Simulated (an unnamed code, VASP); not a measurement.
## Li2Be2C in VASP and in the unnamed code

File INCAR:

```
PREC     = Accurate       # precision mode
ENCUT    = 600            # plane-wave cutoff, eV
EDIFF    = 1E-6           # SCF threshold, eV
ISMEAR   = 0              # smearing method
SIGMA    = 0.1            # smearing width, eV
LREAL    = F              # projectors in reciprocal space
LASPH    = T              # aspherical terms in the spheres
NELM     = 100            # most SCF steps
ALGO     = Normal         # electronic algorithm
ISIF     = 3              # what is computed and relaxed
LWAVE    = F              # write WAVECAR
LCHARG   = F              # write CHGCAR
GGA      = PE             # functional
IBRION   = 2              # ionic algorithm
NSW      = 90             # ionic steps
EDIFFG   = -0.04          # ionic threshold
```

The input KPOINTS:

```
regular mesh
0
Gamma
  6 6 4
```

The input POSCAR:

```
Li2Be2C
1.0
    3.3879300600      0.0000000000      0.0000000000
    0.0000000000      3.3879300600      0.0000000000
    0.0000000000      0.0000000000      7.0241616500
Li Be C
4 4 2
Direct
    0.5000000000      0.2260000000      0.0000000000
    0.2260000000      0.5000000000      0.5000000000
    0.5000000000      0.7740000000      0.0000000000
    0.7740000000      0.5000000000      0.5000000000
    0.1729999900      0.5000000000      0.0000000000
    0.5000000000      0.8270000100      0.5000000000
    0.8270000100      0.5000000000      0.0000000000
    0.5000000000      0.1729999900      0.5000000000
    0.0000000000      0.0000000000      0.7500000000
    0.0000000000      0.0000000000      0.2500000000
```

Input for the unnamed code:

```yaml
crystal:
  lattice:
    - [3.38793006, 0.0, 0.0]
    - [0.0, 3.38793006, 0.0]
    - [0.0, 0.0, 7.02416165]
  atoms:
    - { symbol: Li, position: [0.5, 0.226, 0.0] }
    - { symbol: Li, position: [0.226, 0.5, 0.5] }
    - { symbol: Li, position: [0.5, 0.774, 0.0] }
    - { symbol: Li, position: [0.774, 0.5, 0.5] }
    - { symbol: Be, position: [0.17299999, 0.5, 0.0] }
    - { symbol: Be, position: [0.5, 0.82700001, 0.5] }
    - { symbol: Be, position: [0.82700001, 0.5, 0.0] }
    - { symbol: Be, position: [0.5, 0.17299999, 0.5] }
    - { symbol: C, position: [0.0, 0.0, 0.75] }
    - { symbol: C, position: [0.0, 0.0, 0.25] }
basis:
  ecutwfc: 420
kpoints:
  mp_grid: { grid: [6, 6, 4] }
hamiltonian:
  xc: pbe
scf:
  occupations: { method: gaussian, width: 0.1 }
  lower_state_search: "off"
output:
  forces: true
  stress: true
  eigenvalues: true
relax:
  adjacent_minimum: "off"
  f_tol: 0.04
  max_steps: 70
  cell: { stress_tol: 0.4 }
```

Change from the starting cell: species swapped into the LaB2C2 type (P4_2/mmc, No. 131).

Alike in both runs: task relaxation of cell and atoms; functional PBE; k mesh 6 × 6 × 4; occupations gaussian, width 0.1 eV; no spin polarisation.

```csv
,VASP,unnamed code
version,VASP 6.6.1,unnamed code
potentials or method,"VASP PAW PBE potentials, release 64 (Li_sv, Be, C)","scalar-relativistic, plane waves, PAW"
plane-wave cutoff (eV),600,420
valence electrons in the cell,28,28
```

|  | VASP | unnamed code | unnamed code less VASP |
| --- | --- | --- | --- |
| gap on the k mesh at the Fermi level, each at its own relaxed structure (eV) | none | none | - |
| relaxed volume (Å³/atom) | 9.77 | 11.14 | +1.369 |
| relaxed length of the cell vector where the two differ most in proportion (Å) | 4.686 | 4.999 | +0.3128 |

A gap of «none» marks a metal or a gap that the smearing closes. One of these differences is far larger than is usual between the two programs; its cause wasn't traced.

Noted on VASP's run: the cutoff is under 1.25 times that of the potentials, so the pressure is a little rough; the volume moved by over 15 %.

Cost of the runs:

- unnamed code: 85 s of wall time on 1 thread of an Arm Neoverse V1, started by `dft run input.yaml --threads 1 --pin off --max-ram 2048MiB --backend cpu --events-out ev --progress --plain --runs-dir out`.

Each run was timed once on a shared host, so it is rough. The unnamed code's time covers its whole relaxation, of 18 steps. The unnamed code was a development build.
